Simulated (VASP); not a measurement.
# HfS2 in VASP: single point with PBE+D3(BJ)

Aim: the single point of HfS2 with PBE+D3(BJ).

Program: VASP 6.6.1. These are calculated values, not measurements. Logs are shortened: lines on timing, memory, paths and dates and some standing lists are left out, and cuts for length are marked.

### 1 The cell of the first run

The cell holds a slab with vacuum, 3 atoms: a = 3.618 Å, b = 3.618 Å, c = 25.506 Å, α = 90.00°, β = 90.00°, γ = 120.00°.

### 2 Single point, PBE+D3(BJ)

INCAR reads:

```
SYSTEM = HfS2
PREC = Accurate ; ENCUT = 400
EDIFF = 1E-6 ; ISMEAR = 0
SIGMA = 0.04 ; LREAL = .FALSE.
LASPH = .TRUE. ; NELM = 120
ALGO = Normal ; ISIF = 2
LWAVE = .FALSE. ; LCHARG = .FALSE.
LDIPOL = .TRUE. ; IDIPOL = 3
DIPOL = 0.5 0.5 0.650 ; GGA = PE
IVDW = 12 ; NBANDS = 18
GGA_COMPAT = .FALSE. ; NELMDL = -8
```

KPOINTS reads:

```
regular mesh
0
G
  12 12 1
  0 0 0
```

POSCAR reads:

```
HfS2
1.0
    3.6178544114      0.0000000000      0.0000000000
   -1.8089272057      3.1331538274      0.0000000000
    0.0000000000      0.0000000000     25.5061925756
S Hf
2 1
Direct
    0.6666666667      0.3333333333      0.5919626325
    1.0000000000      0.0000000000      0.7072841674
    0.3333333333      0.6666666667      0.6510097965
```

Potentials or basis: VASP PAW PBE potentials, release 64 (S, Hf_pv).

Command:

```console
> cat potpaw_PBE.64/S/POTCAR potpaw_PBE.64/Hf_pv/POTCAR > POTCAR
> mpirun -np 1 vasp_std > vasp.out
```

OUTCAR:

```text
SYSTEM = HfS2
   PREC = Accurate
   ENCUT = 400
   EDIFF = 1E-6
   ISMEAR = 0
   LREAL = .FALSE.
   LASPH = .TRUE.
   NELM = 120
   ISIF = 2
   GGA = PE
   IVDW = 12
   NELMDL = -8
 IVDW          = 12

 ion  position               nearest neighbor table
   1  0.667  0.333  0.592-   3 2.58   3 2.58   3 2.58
   2  0.000  0.000  0.707-   3 2.53   3 2.53   3 2.53
   3  0.333  0.667  0.651-   2 2.53   2 2.53   2 2.53   1 2.58   1 2.58   1 2.58

  LATTYP: Found a hexagonal cell.
 ALAT       =     3.6178544114
 C/A-ratio  =     7.0500881670

  Lattice vectors:

 A1 = (   3.6178544114,   0.0000000000,   0.0000000000)
 A2 = (  -1.8089272057,   3.1331538274,   0.0000000000)
 A3 = (   0.0000000000,   0.0000000000,  25.5061925756)

Analysis of symmetry for initial positions (statically):
=====================================================================
 Subroutine PRICEL returns:
 Original cell was already a primitive cell.

 Routine SETGRP: Setting up the symmetry group for a
 hexagonal supercell.

 Subroutine GETGRP returns: Found  6 space group operations
 (whereof  6 operations were pure point group operations)
 out of a pool of 24 trial point group operations.

The static configuration has the point symmetry C_3v.

Analysis of symmetry for dynamics (positions and initial velocities):
=====================================================================
 Subroutine PRICEL returns:
 Original cell was already a primitive cell.

 Routine SETGRP: Setting up the symmetry group for a
 hexagonal supercell.

 Subroutine GETGRP returns: Found  6 space group operations
 (whereof  6 operations were pure point group operations)
 out of a pool of 24 trial point group operations.

The dynamic configuration has the point symmetry C_3v.

 Subroutine INISYM returns: Found  6 space group operations
 (whereof  6 operations are pure point group operations),
 and found     1 'primitive' translations

----------------------------------------------------------------------------------------

                                     Primitive cell

  volume of cell :     289.1202

  direct lattice vectors                    reciprocal lattice vectors
     3.617854411  0.000000000  0.000000000     0.276406921  0.159583610  0.000000000
    -1.808927206  3.133153827  0.000000000     0.000000000  0.319167221  0.000000000
     0.000000000  0.000000000 25.506192576     0.000000000  0.000000000  0.039206165

  length of vectors
     3.617854411  3.617854411 25.506192576     0.319167221  0.319167221  0.039206165

  position of ions in fractional coordinates (direct lattice)
     0.666666667  0.333333333  0.591962632
     0.000000000  0.000000000  0.707284167
     0.333333333  0.666666667  0.651009796

  ion indices of the primitive-cell ions
   primitive index   ion index
                 1           1
                 2           2
                 3           3

----------------------------------------------------------------------------------------

 KPOINTS: regular mesh

Automatic generation of k-mesh.
 Grid dimensions read from file:
 generate k-points for:   12   12    1

 Generating k-lattice:

  Cartesian coordinates                     Fractional coordinates (reciprocal lattice)
     0.023033910  0.013298634  0.000000000     0.083333333  0.000000000  0.000000000
     0.000000000  0.026597268  0.000000000     0.000000000  0.083333333  0.000000000
     0.000000000  0.000000000  0.039206165     0.000000000  0.000000000  1.000000000

  Length of vectors
     0.026597268  0.026597268  0.039206165

  Shift w.r.t. Gamma in fractional coordinates (k-lattice)
     0.000000000  0.000000000  0.000000000

 Subroutine IBZKPT returns following result:
 ===========================================

 Found     19 irreducible k-points:

 Following reciprocal coordinates:
            Coordinates               Weight
  0.000000  0.000000  0.000000      1.000000
  0.083333 -0.000000  0.000000      6.000000
  0.166667  0.000000  0.000000      6.000000
  0.250000  0.000000  0.000000      6.000000
  0.333333 -0.000000  0.000000      6.000000
  0.416667  0.000000  0.000000      6.000000
[... 11 lines left out ...]
  0.333333  0.250000  0.000000     12.000000
  0.333333  0.333333  0.000000      2.000000
   k-points           NKPTS =     19   k-points in BZ     NKDIM =     19   number of bands    NBANDS=     18
   number of dos      NEDOS =    301   number of ions     NIONS =      3
   total plane-waves  NPLWV =  96768
   dimension x,y,z NGX =    24 NGY =   24 NGZ =  168
   dimension x,y,z NGXF=    48 NGYF=   48 NGZF=  336
   ions per type =               2   1
   NGX,Y,Z   is equivalent  to a cutoff of  11.03, 11.03, 10.95 a.u.
   NGXF,Y,Z  is equivalent  to a cutoff of  22.06, 22.06, 21.90 a.u.
 SYSTEM =  HfS2
   PREC   = accura    normal or accurate (medium, high low for compatibility)
   ISTART =      0    job   : 0-new  1-cont  2-samecut
   ICHARG =      2    charge: 1-file 2-atom 10-const
   ISPIN  =      1    spin polarized calculation?
   LNONCOLLINEAR =      F non collinear calculations
   LSORBIT =      F    spin-orbit coupling
   LASPH  =      T    aspherical Exc in radial PAW
   ENCUT  =  400.0 eV  29.40 Ry    5.42 a.u.   5.90  5.90 41.59*2*pi/ulx,y,z
   NELM   =    120;   NELMIN=  2; NELMDL= -8     # of ELM steps
   EDIFF  = 0.1E-05   stopping-criterion for ELM
   LREAL  =      F    real-space projection
   EDIFFG = 0.1E-04   stopping-criterion for IOM
   NSW    =      0    number of steps for IOM
   IBRION =     -1    ionic relax: 0-MD 1-quasi-New 2-CG
   NFREE  =      0    steps in history (QN), initial steepest desc. (CG)
   ISIF   =      2    stress and relaxation
   ISYM   =      2    0-nonsym 1-usesym 2-fastsym
   POTIM  = 0.5000    time-step for ionic-motion
   TEBEG  =    0.0;   TEEND  =   0.0 temperature during run
   PSTRESS=    0.0 pullay stress
   NELECT =      22.0000    total number of electrons
   NUPDOWN=      -1.0000    fix difference up-down
   EMIN   =  10.00;   EMAX   =-10.00  energy-range for DOS
   EFERMI =   0.00;   METHOD = LEGACY
   ISMEAR =     0;   SIGMA  =   0.04  broadening in eV -4-tet -1-fermi 0-gaus
   EFERMI_NEDOS =   21; number of points for ismear=-14 and -15
   IALGO  =     38    algorithm
   IMIX   =      4    mixing-type and parameters
     AMIX     =   0.40;   BMIX     =  1.00
     AMIX_MAG =   1.60;   BMIX_MAG =  1.00
  volume/ion in A,a.u.               =      96.37       650.36
  Fermi-wavevector in a.u.,A,eV,Ry     =   0.693729  1.310957  6.547931  0.481259
  Thomas-Fermi vector in A             =   1.776023
   LORBIT       =      0    0 simple, 1 ext, 2 COOP (PROOUT), +10 PAW based schemes
   GGA     = PE    functional components
   LHFCALC =     F    Hartree Fock is set to
   AEXX    =    0.0000 exact exchange contribution
   IVDW    =    12    specifies the selected vdW correction
   LEPSILON=     F    determine dielectric tensor
   LRPA    =     F    only Hartree local field effects (RPA)
 non-spin polarized calculation
 Gauss-broadening in eV      SIGMA  =   0.04
  energy-cutoff  :      400.00
  volume of cell :      289.12
 maximum number of plane-waves:      5284
 NGX is ok and might be reduce to    24
   NGX = 11   NGY = 11   NGZ = 83

 number of electron      22.0000004 magnetization

 dipolmoment           0.000000      0.000000     -0.014511 electrons x Angstroem

 Free energy of the ion-electron system (eV)
  ---------------------------------------------------
  ext. energy  EPLUGINS =         0.00000000
  ---------------------------------------------------
  free energy    TOTEN  =       -22.90550419 eV

  energy without entropy =      -22.90550419  energy(sigma->0) =      -22.90550419

 E-fermi :  -3.9186     XC(G=0):  -2.6271

 val. band max:       -4.1099892564   @ k =   0.0000   0.0000   0.0000
 cond. band min:      -2.9427481282   @ k =   0.5000   0.0000   0.0000
 fundamental gap:      1.1672411281
 Fermi energy:        -3.9185832522

 k-point     1 :       0.0000    0.0000    0.0000
  band No.  band energies     occupation
      1     -34.8123      2.00000
      2     -34.7053      2.00000
      3     -34.7053      2.00000
      4     -16.9634      2.00000
      5     -15.5924      2.00000
      6      -8.2550      2.00000
[... 10 lines left out ...]
     17       1.5023      0.00000
     18       1.8220      0.00000

 k-point     2 :       0.0833   -0.0000    0.0000
  band No.  band energies     occupation
      1     -34.8098      2.00000
      2     -34.7186      2.00000
      3     -34.7083      2.00000
      4     -16.8842      2.00000
      5     -15.5944      2.00000
      6      -8.1646      2.00000
[... 10 lines left out ...]
     17       1.4655      0.00000
     18       1.9880      0.00000

 k-point     3 :       0.1667    0.0000    0.0000
  band No.  band energies     occupation
      1     -34.8028      2.00000
      2     -34.7547      2.00000
      3     -34.7165      2.00000
      4     -16.6621      2.00000
      5     -15.5980      2.00000
      6      -7.9215      2.00000
[... 10 lines left out ...]
     17       1.9846      0.00000
     18       2.3992      0.00000

 k-point     4 :       0.2500    0.0000    0.0000
  band No.  band energies     occupation
      1     -34.8048      2.00000
      2     -34.7921      2.00000
      3     -34.7277      2.00000
      4     -16.3483      2.00000
      5     -15.5918      2.00000
      6      -7.7548      2.00000
[... 270 lines left out ...]
      4     -15.7392      2.00000
      5     -15.4658      2.00000
      6      -8.1095      2.00000
[... 10 lines left out ...]
     17       3.6644      0.00000
     18       3.9290      0.00000

 k-point    18 :       0.3333    0.2500    0.0000
  band No.  band energies     occupation
      1     -34.8644      2.00000
      2     -34.8080      2.00000
      3     -34.7704      2.00000
      4     -15.6778      2.00000
      5     -15.3756      2.00000
      6      -8.1824      2.00000
[... 10 lines left out ...]
     17       3.6439      0.00000
     18       4.1453      0.00000

 k-point    19 :       0.3333    0.3333    0.0000
  band No.  band energies     occupation
      1     -34.8421      2.00000
      2     -34.8383      2.00000
      3     -34.7692      2.00000
      4     -15.6372      2.00000
      5     -15.3624      2.00000
      6      -7.8563      2.00000
[... 10 lines left out ...]
     17       3.7267      0.00000
     18       5.0288      0.00000

------------------------ aborting loop because EDIFF is reached ----------------------------------------

 vacuum level on the upper side and lower side of the slab       (xc-potential included)        -0.121         0.105

 Edisp (eV)   -0.68338

 E8    (eV) :    -0.3137

  FORCE on cell =-STRESS in cart. coord.  units (eV):
  Direction    XX          YY          ZZ          XY          YZ          ZX
  --------------------------------------------------------------------------------------
  -------------------------------------------------------------------------------------
  Total      -0.51814    -0.51814    -0.75927    -0.00000    -0.00000    -0.00000
  in kB      -2.87130    -2.87130    -4.20752    -0.00000    -0.00000    -0.00000
  external pressure =       -3.32 kB  Pullay stress =        0.00 kB

 VOLUME and BASIS-vectors are now :
 -----------------------------------------------------------------------------
  energy-cutoff  :      400.00
  volume of cell :      289.12
      direct lattice vectors                 reciprocal lattice vectors
     3.617854411  0.000000000  0.000000000     0.276406921  0.159583610  0.000000000
    -1.808927206  3.133153827  0.000000000     0.000000000  0.319167221  0.000000000
     0.000000000  0.000000000 25.506192576     0.000000000  0.000000000  0.039206165

 POSITION                                       TOTAL-FORCE (eV/Angst)
 -----------------------------------------------------------------------------------
      1.80893      1.04438     15.09871         0.000000     -0.000000      0.553892
      0.00000      0.00000     18.04013        -0.000000      0.000000      0.070741
     -0.00000      2.08877     16.60478         0.000000      0.000000     -0.624633
 -----------------------------------------------------------------------------------
    total drift:                               -0.000000      0.000000      0.000537

  FREE ENERGIE OF THE ION-ELECTRON SYSTEM (eV)
  ---------------------------------------------------
  free  energy   TOTEN  =       -23.5888840343 eV

  energy  without entropy=      -23.5888840343  energy(sigma->0) =      -23.58888403

 vacuum level on the upper side and lower side of the slab         2.083         2.314
```

It took 95 s on 1 thread of AMD EPYC 7R13 (Zen 3), shared host; peak memory 0.27 GiB.

Results:

```yaml
Free_energy: -23.5889 eV
Largest_force: 0.625 eV/Å
Band_gap_on_the_k_mesh: 1.17 eV (least direct gap 2.06 eV)
Dispersion_energy_per_atom: -0.228 eV
```

Forces in eV/Å, atoms in the order of the input:
```
S    0.000  0.000  0.554
S    0.000  0.000  0.071
Hf   0.000  0.000 -0.625
```

Caveat: spin-orbit coupling is left out, which moves the levels of the heavy elements.
